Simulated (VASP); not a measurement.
# MgSi7O15 (a cell with a defect) in VASP: notebook

The runs below take MgSi7O15 (a cell with a defect) through single point, with r2SCANh.

Program: VASP 6.6.1. These are calculated values, not measurements. Logs are shortened: lines on timing, memory, paths and dates and some standing lists are left out, and cuts for length are marked.

### 1 The cell of the first run

The cell holds a defect, 23 atoms: a = 8.726 Å, b = 8.726 Å, c = 7.186 Å, α = 65.69°, β = 65.69°, γ = 48.63°.

### 2 Single point, r2SCANh

The input, POSCAR:

```
MgSi7O15
1.0
    0.0000000000      5.0813926200      7.0944097500
    5.0813926200      0.0000000000      7.0944097500
    5.0813926200      5.0813926200      0.0000000000
Si Mg O
7 1 15
Direct
    0.2434876300      0.2442356400      0.4408868200
    0.7569735500      0.7342071500      0.9575782000
    0.0335626600      0.6999031700      0.1605138500
    0.6839073500      0.0329892500      0.5082647200
    0.4102046300      0.8409076100      0.3536190200
    0.9494409200      0.3088456200      0.8867992600
    0.0114874200     -0.0004701500      0.3061319800
    0.4804797300      0.6019247500      0.8257740200
    0.1316187400      0.2155125700      0.6824210100
    0.5512675800      0.7648972600      0.1289551700
    0.9008731700      0.8813778000      0.3208748400
    0.4689807200      0.1877355500      0.4311140000
    0.8573341500      0.7925112700      1.0404135400
    0.2144211000      0.8261478900      0.4073933000
    0.7325053100      0.3647072500      0.9044573800
    0.0604233500      0.1183970900      0.0816087300
    0.5283098100      0.7130902300      0.5392965200
    0.2964176300      0.0940386400      0.3123851500
    0.9324013200      0.5036577300      0.9041823700
    0.2235796200      0.7032105300      1.0177197400
    0.7951694500      0.1423636800      0.4680339200
    0.0897221200      0.4842524400      0.3268224700
    0.6764188300      0.8957440200      0.7383764900
```

The input, INCAR.step1:

```
SYSTEM = MgSi7O15
PREC = Accurate
ENCUT = 580
EDIFF = 1E-5
ISMEAR = -1
SIGMA = 0.01
LREAL = .FALSE.
LASPH = .TRUE.
NELM = 120
ALGO = Normal
ISIF = 2
LWAVE = .TRUE.
LCHARG = .FALSE.
GGA = PE
NBANDS = 77
GGA_COMPAT = .FALSE.
```

The input, INCAR.step2:

```
SYSTEM = MgSi7O15
PREC = Accurate
ENCUT = 580
EDIFF = 1E-6
ISMEAR = -1
SIGMA = 0.01
LREAL = .FALSE.
LASPH = .TRUE.
NELM = 120
ALGO = Normal
ISIF = 2
LWAVE = .FALSE.
LCHARG = .FALSE.
METAGGA = R2SCAN
LHFCALC = .TRUE.
AEXX = 0.1
LMIXTAU = .TRUE.
PRECFOCK = Fast
ISTART = 1
NBANDS = 77
GGA_COMPAT = .FALSE.
```

The input, KPOINTS:

```
regular mesh
0
G
  1 1 1
  0 0 0
```

Potentials or basis: VASP PAW PBE potentials, release 64 (Si, Mg, O).

The run is started by

```console
$ cat potpaw_PBE.64/Si/POTCAR potpaw_PBE.64/Mg/POTCAR potpaw_PBE.64/O/POTCAR > POTCAR
$ cp INCAR.step1 INCAR
$ mpirun -np 1 vasp_gam > vasp.out
$ cp INCAR.step2 INCAR
$ mpirun -np 1 vasp_gam > vasp.out
```

OUTCAR:

```text
SYSTEM = MgSi7O15
   PREC = Accurate
   ENCUT = 580
   EDIFF = 1E-6
   ISMEAR = -1
   LREAL = .FALSE.
   LASPH = .TRUE.
   NELM = 120
   ISIF = 2
   METAGGA = R2SCAN
   LHFCALC = .TRUE.
   AEXX = 0.1
   PRECFOCK = Fast
   ISTART = 1

 ion  position               nearest neighbor table
   1  0.243  0.244  0.441-   9 1.61  18 1.62  22 1.62  12 1.66   5 3.03   4 3.14
   2  0.757  0.734  0.958-  19 1.62  10 1.62  13 1.63  23 1.65   6 3.08   5 3.08   3 3.10
   3  0.034  0.700  0.161-  20 1.56  22 1.62  13 1.62  11 1.78   7 3.06   2 3.10   8 3.36
   4  0.684  0.033  0.508-  12 1.59  23 1.60  21 1.64  11 1.79   7 2.49   1 3.14
   5  0.410  0.841  0.354-  17 1.57  10 1.65  18 1.66  14 1.67   7 2.89   1 3.03   2 3.08   8 3.23

   6  0.949  0.309  0.887-  15 1.57   9 1.64  16 1.65  19 1.66   7 3.06   2 3.08   8 3.19
   7  0.011  1.000  0.306-  16 1.58  14 1.60  21 1.66  11 1.77   4 2.49   5 2.89   6 3.06   3 3.06

   8  0.480  0.602  0.826-  15 1.87  17 1.88  20 1.88   6 3.19   5 3.23   3 3.36
   9  0.132  0.216  0.682-   1 1.61   6 1.64
  10  0.551  0.765  0.129-   2 1.62   5 1.65
  11  0.901  0.881  0.321-   7 1.77   3 1.78   4 1.79
  12  0.469  0.188  0.431-   4 1.59   1 1.66
  13  0.857  0.793  0.040-   3 1.62   2 1.63
  14  0.214  0.826  0.407-   7 1.60   5 1.67
  15  0.733  0.365  0.904-   6 1.57   8 1.87
  16  0.060  0.118  0.082-   7 1.58   6 1.65
  17  0.528  0.713  0.539-   5 1.57   8 1.88
  18  0.296  0.094  0.312-   1 1.62   5 1.66
  19  0.932  0.504  0.904-   2 1.62   6 1.66
  20  0.224  0.703  0.018-   3 1.56   8 1.88
  21  0.795  0.142  0.468-   4 1.64   7 1.66
  22  0.090  0.484  0.327-   3 1.62   1 1.62
  23  0.676  0.896  0.738-   4 1.60   2 1.65

  LATTYP: Found a body centered tetragonal cell.
 ALAT       =     7.1861743589
 C/A-ratio  =     1.9744607897

  Lattice vectors:

 A1 = (  -5.0813926200,   0.0000000000,   7.0944097500)
 A2 = (   5.0813926200,   0.0000000000,   7.0944097500)
 A3 = (   0.0000000000,   5.0813926200,  -7.0944097500)

Analysis of symmetry for initial positions (statically):
=====================================================================
 Subroutine PRICEL returns:
 Original cell was already a primitive cell.

 Routine SETGRP: Setting up the symmetry group for a
 body centered tetragonal supercell.

 Subroutine GETGRP returns: Found  1 space group operations
 (whereof  1 operations were pure point group operations)
 out of a pool of 16 trial point group operations.

The static configuration has the point symmetry C_1 .

Analysis of symmetry for dynamics (positions and initial velocities):
=====================================================================
 Subroutine PRICEL returns:
 Original cell was already a primitive cell.

 Routine SETGRP: Setting up the symmetry group for a
 body centered tetragonal supercell.

 Subroutine GETGRP returns: Found  1 space group operations
 (whereof  1 operations were pure point group operations)
 out of a pool of 16 trial point group operations.

The dynamic configuration has the point symmetry C_1 .

 Subroutine INISYM returns: Found  1 space group operations
 (whereof  1 operations are pure point group operations),
 and found     1 'primitive' translations

----------------------------------------------------------------------------------------

                                     Primitive cell

  volume of cell :     366.3631

  direct lattice vectors                    reciprocal lattice vectors
     0.000000000  5.081392620  7.094409750    -0.098398222  0.098398222  0.070478027
     5.081392620  0.000000000  7.094409750     0.098398222 -0.098398222  0.070478027
     5.081392620  5.081392620  0.000000000     0.098398222  0.098398222 -0.070478027

  length of vectors
     8.726465531  8.726465531  7.186174359     0.155985809  0.155985809  0.155985809

  position of ions in fractional coordinates (direct lattice)
     0.243487630  0.244235640  0.440886820
     0.756973550  0.734207150  0.957578200
     0.033562660  0.699903170  0.160513850
     0.683907350  0.032989250  0.508264720
     0.410204630  0.840907610  0.353619020
     0.949440920  0.308845620  0.886799260
[... 15 lines left out ...]
     0.089722120  0.484252440  0.326822470
     0.676418830  0.895744020  0.738376490

  ion indices of the primitive-cell ions
   primitive index   ion index
                 1           1
                 2           2
                 3           3
                 4           4
                 5           5
                 6           6
[... 15 lines left out ...]
                22          22
                23          23

----------------------------------------------------------------------------------------

 KPOINTS: regular mesh

Automatic generation of k-mesh.
 Grid dimensions read from file:
 generate k-points for:    1    1    1

 Generating k-lattice:

  Cartesian coordinates                     Fractional coordinates (reciprocal lattice)
    -0.098398222  0.098398222  0.070478027     1.000000000  0.000000000  0.000000000
     0.098398222 -0.098398222  0.070478027     0.000000000  1.000000000  0.000000000
     0.098398222  0.098398222 -0.070478027    -0.000000000 -0.000000000  1.000000000

  Length of vectors
     0.155985809  0.155985809  0.155985809

  Shift w.r.t. Gamma in fractional coordinates (k-lattice)
     0.000000000  0.000000000  0.000000000

 Subroutine IBZKPT returns following result:
 ===========================================

 Found      1 irreducible k-points:

 Following reciprocal coordinates:
            Coordinates               Weight
  0.000000  0.000000  0.000000      1.000000
   k-points           NKPTS =      1   k-points in BZ     NKDIM =      1   number of bands    NBANDS=     77
   number of dos      NEDOS =    301   number of ions     NIONS =     23
   total plane-waves  NPLWV = 274400
   dimension x,y,z NGX =    70 NGY =   70 NGZ =   56
   dimension x,y,z NGXF=   140 NGYF=  140 NGZF=  112
   ions per type =               7   1  15
   NGX,Y,Z   is equivalent  to a cutoff of  13.34, 13.34, 12.96 a.u.
   NGXF,Y,Z  is equivalent  to a cutoff of  26.67, 26.67, 25.91 a.u.
 SYSTEM =  MgSi7O15
   PREC   = accura    normal or accurate (medium, high low for compatibility)
   ISTART =      1    job   : 0-new  1-cont  2-samecut
   ICHARG =      0    charge: 1-file 2-atom 10-const
   ISPIN  =      1    spin polarized calculation?
   LNONCOLLINEAR =      F non collinear calculations
   LSORBIT =      F    spin-orbit coupling
   LASPH  =      T    aspherical Exc in radial PAW
   ENCUT  =  580.0 eV  42.63 Ry    6.53 a.u.  17.14 17.14 14.11*2*pi/ulx,y,z
   NELM   =    120;   NELMIN=  2; NELMDL=  0     # of ELM steps
   EDIFF  = 0.1E-05   stopping-criterion for ELM
   LREAL  =      F    real-space projection
   EDIFFG = 0.1E-04   stopping-criterion for IOM
   NSW    =      0    number of steps for IOM
   IBRION =     -1    ionic relax: 0-MD 1-quasi-New 2-CG
   NFREE  =      0    steps in history (QN), initial steepest desc. (CG)
   ISIF   =      2    stress and relaxation
   ISYM   =      3    0-nonsym 1-usesym 2-fastsym
   POTIM  = 0.5000    time-step for ionic-motion
   TEBEG  =    0.0;   TEEND  =   0.0 temperature during run
   PSTRESS=    0.0 pullay stress
   NELECT =     120.0000    total number of electrons
   NUPDOWN=      -1.0000    fix difference up-down
   EMIN   =  10.00;   EMAX   =-10.00  energy-range for DOS
   EFERMI =   0.00;   METHOD = LEGACY
   ISMEAR =    -1;   SIGMA  =   0.01  broadening in eV -4-tet -1-fermi 0-gaus
   EFERMI_NEDOS =   21; number of points for ismear=-14 and -15
   IALGO  =     38    algorithm
   IMIX   =      1    mixing-type and parameters
     AMIX     =   0.40;   BMIX     =  1.00
     AMIX_MAG =   1.60;   BMIX_MAG =  1.00
  volume/ion in A,a.u.               =      15.93       107.49
  Fermi-wavevector in a.u.,A,eV,Ry     =   1.128491  2.132538 17.326901  1.273491
  Thomas-Fermi vector in A             =   2.265181
   LORBIT       =      0    0 simple, 1 ext, 2 COOP (PROOUT), +10 PAW based schemes
   METAGGA = R2SCAN    functional components
   LHFCALC =     T    Hartree Fock is set to
   PRECFOCK=fast      Normal, Fast or Accurate (Low or Medium for compatibility)
   ENCUT4O =  -1.0   cutoff for four orbital integrals eV
   NKREDX  =     1    reduce k-point grid by
   NKREDY  =     1    reduce k-point grid by
   NKREDZ  =     1    reduce k-point grid by
   AEXX    =    0.1000 exact exchange contribution
   HFSCREEN=    0.0000 screening length (either q_TF or 0.3 A-1)
   HFSCREENC=   0.0000 screening length for correlation (either q_TF or 0.3 A-1)
   ENCUTFOCK=  -1.0 apply spherical cutoff to Coloumb kernel
   IVDW    =     0    specifies the selected vdW correction
   LEPSILON=     F    determine dielectric tensor
   LRPA    =     F    only Hartree local field effects (RPA)
 non-spin polarized calculation
  energy-cutoff  :      580.00
  volume of cell :      366.36
 maximum number of plane-waves:      5786
 NGX is ok and might be reduce to    70
  NGX = 36; NGY = 36; NGZ = 30

 number of electron     120.0000006 magnetization

 Free energy of the ion-electron system (eV)
  ---------------------------------------------------
  ext. energy  EPLUGINS =         0.00000000
  ---------------------------------------------------
  free energy    TOTEN  =      -237.26600959 eV

  energy without entropy =     -237.26600959  energy(sigma->0) =     -237.26600959

 E-fermi :  -0.7587     XC(G=0):  -7.5507

 val. band max:       -1.0689948018   @ k =   0.0000   0.0000   0.0000
 cond. band min:       4.8445315851   @ k =   0.0000   0.0000   0.0000
 fundamental gap:      5.9135263869
 Fermi energy:        -0.7586673181

 k-point     1 :       0.0000    0.0000    0.0000
  band No.  band energies     occupation
      1     -23.4532      2.00000
      2     -22.1778      2.00000
      3     -21.8266      2.00000
      4     -21.7662      2.00000
      5     -21.7287      2.00000
      6     -21.3505      2.00000
[... 64 lines left out ...]
     71       9.2399      0.00000
     72       9.4859      0.00000
 [bands above 72 left out]

------------------------ aborting loop because EDIFF is reached ----------------------------------------

  FORCE on cell =-STRESS in cart. coord.  units (eV):
  Direction    XX          YY          ZZ          XY          YZ          ZX
  --------------------------------------------------------------------------------------
  -------------------------------------------------------------------------------------
  Total      -15.3215939     -9.7675074     -7.9975763     -0.2318017      0.5901429      2.1250618
  in kB      -67.0043135    -42.7152117    -34.9749582     -1.0137138      2.5808098      9.2933092
  external PRESSURE =     -48.2314945 kB  Pullay stress =       0.0000000 kB

 VOLUME and BASIS-vectors are now :
 -----------------------------------------------------------------------------
  energy-cutoff  :      580.00
  volume of cell :      366.36
      direct lattice vectors                 reciprocal lattice vectors
     0.000000000  5.081392620  7.094409750    -0.098398222  0.098398222  0.070478027
     5.081392620  0.000000000  7.094409750     0.098398222 -0.098398222  0.070478027
     5.081392620  5.081392620  0.000000000     0.098398222  0.098398222 -0.070478027

 POSITION                                       TOTAL-FORCE (eV/Angst)
 -----------------------------------------------------------------------------------
      3.48138      3.47758      3.46011         0.019532     -0.022544      0.029442
      8.59663      8.71231     10.57905         0.015788     -0.085624      0.015892
      4.37212      0.98618      5.20351         0.061655     -0.012862      0.001355
      2.75032      6.05789      5.08596         0.100330     -0.031175      0.003638
      6.06986      3.88129      8.87590        -0.040551     -0.055653     -0.044035
      6.07554      9.33066      8.92680        -0.081006      0.175094     -0.003843
[... 15 lines left out ...]
      4.12139      2.11663      4.07201        -0.122599      0.048235      0.243333
      8.30361      7.18913     11.15357        -0.133037      0.087824      0.232028
 -----------------------------------------------------------------------------------
    total drift:                                0.000494     -0.000048      0.000003

  FREE ENERGIE OF THE ION-ELECTRON SYSTEM (eV)
  ---------------------------------------------------
  free  energy   TOTEN  =      -237.2660095856 eV

  energy  without entropy=     -237.2660095856  energy(sigma->0) =     -237.26600959
```

It took 14 min on 1 thread of Intel Xeon 8259CL, shared host; peak memory 0.72 GiB.

Results:

```yaml
Free_energy: -237.2660 eV
Pressure: -4.8 GPa
Largest_force: 0.814 eV/Å
```

Forces in eV/Å, atoms in the order of the input:
```
Si   0.020 -0.023  0.029
Si   0.016 -0.086  0.016
Si   0.062 -0.013  0.001
Si   0.100 -0.031  0.004
Si  -0.041 -0.056 -0.044
Si  -0.081  0.175 -0.004
Si   0.011  0.047  0.091
Mg  -0.003  0.035  0.028
O    0.113 -0.236  0.167
O    0.160  0.236  0.299
O    0.110  0.055  0.224
O   -0.074  0.213 -0.303
O   -0.206  0.242 -0.235
O    0.088 -0.393  0.439
O   -0.016  0.233  0.499
O    0.245 -0.160 -0.359
O    0.023 -0.489 -0.032
O    0.126  0.450 -0.147
O    0.168 -0.256 -0.325
O    0.156 -0.051 -0.446
O   -0.721 -0.028 -0.376
O   -0.123  0.048  0.243
O   -0.133  0.088  0.232
```

Caveat: the k points lie up to 0.98 Å⁻¹ apart, too coarse for converged energies, forces and pressures; the PAW data sets were made with another functional, which shifts forces and pressure a little.

(Part 1 of 2 ends here.)
